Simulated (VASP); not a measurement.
Input of a VASP 6.6.1 run:

Contents of INCAR:

```
PREC = Accurate ; ENCUT = 600
EDIFF = 1E-6 ; ISMEAR = 0
SIGMA = 0.1 ; LREAL = False
LASPH = True ; NELM = 200
ALGO = Normal ; ISIF = 2
LWAVE = False ; LCHARG = False
ISPIN = 2 ; MAGMOM = 1 0 0 0
LORBIT = 11 ; LMAXMIX = 4
GGA = PE ; NBANDS = 26
GGA_COMPAT = False
```

KPOINTS

```
Automatic mesh
0
Gamma
  6 6 4
```

Contents of POSCAR:

```
OsI3
1.0
    5.4429750824      0.0000000000      0.0000000000
   -2.7214875412      4.7137546936      0.0000000000
    0.0000000000      0.0000000000      5.7444953761
Os I
1 3
Direct
    0.0000000000      0.0000000000      0.0000000000
    0.0000000000      0.0000000000      0.5000000000
    0.3333333333      0.6666666667      0.0000000000
    0.6666666667      0.3333333333      0.0000000000
```

Potentials or basis: VASP PAW PBE potentials, release 64 (Os, I).

The run is started by

```console
$ cat potpaw_PBE.64/Os/POTCAR potpaw_PBE.64/I/POTCAR > POTCAR
$ mpirun -np 1 vasp_std > vasp.out
```

Problem. Predict the pressure.

Solution. -3.2 GPa.

Problem. Estimate the net moment.

Solution. 1.65 μB per cell.

Problem. Predict the site moments.

Solution. Os +1.42; I +0.12, -0.02 (each value once) μB.

Stress tensor (GPa, compression positive):
```
-2.10  0.00  0.00
 0.00 -2.10  0.00
 0.00  0.00 -5.42
```

Caveat: the cell stands under tension.

The PBE single point behind this (4 atoms in its input) took 3.9 min of wall time on one MPI rank of Intel Xeon 8481C. The host was shared with other jobs, which can slow a run.
